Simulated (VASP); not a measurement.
Write the native input for VASP 6.6.1 that does the following.

```yaml
Task: single point
Functional: PBEsol
Dispersion: D3(BJ)
Potentials_or_basis: VASP PAW PBE potentials, release 64 (Se, In_d)
Cutoff: 400 eV
k_mesh: 12 × 12 × 1
Occupations: gaussian, width 0.03 eV
Spin: no spin polarisation
Dipole_correction: yes
Further_INCAR_settings: ALGO = Normal; EDIFF = 1e-06; NBANDS = 27; NELMDL = -8
```

The structure of InSe lies in POSCAR:

```
InSe
1.0
    3.9499756458      0.0000000000      0.0000000000
   -1.9749878229      3.4207792536      0.0000000000
    0.0000000000      0.0000000000     34.5200000026
Se In
2 2
Direct
    0.6666666667      0.3333333333      0.2028584091
    0.6666666667      0.3333333333      0.3579758898
    0.3333333333      0.6666666667      0.2405375235
    0.3333333333      0.6666666667      0.3202967754
```

The input as run:

INCAR

```
PREC = Accurate
ENCUT = 400
EDIFF = 1E-6
ISMEAR = 0
SIGMA = 0.03
LREAL = F
LASPH = T
NELM = 120
ALGO = Normal
ISIF = 2
LWAVE = F
LCHARG = T
LDIPOL = T
IDIPOL = 3
DIPOL = 0.5 0.5 0.280
GGA = PS
IVDW = 12
LELF = T
LVHAR = T
LVACPOTAV = T
NBANDS = 27
GGA_COMPAT = F
NELMDL = -8
```

KPOINTS

```
Automatic mesh
0
Gamma
  12 12 1
```

Potentials or basis: VASP PAW PBE potentials, release 64 (Se, In_d).

The run is started by

```sh
$ cat potpaw_PBE.64/Se/POTCAR potpaw_PBE.64/In_d/POTCAR > POTCAR
$ mpirun -np 1 vasp_std > vasp.out
```

It gave:

The largest force is 0.021 eV/Å, the band gap on the k mesh is 1.83 eV (least direct gap 1.92 eV) and the dispersion energy per atom is -0.209 eV.

Caveat: the PAW data sets were made with another functional, which shifts forces and pressure a little; spin-orbit coupling is left out, which moves the levels of the heavy elements.

It took 7.2 min on 1 thread of Intel Xeon 8481C (shared host), peak memory 0.52 GiB.
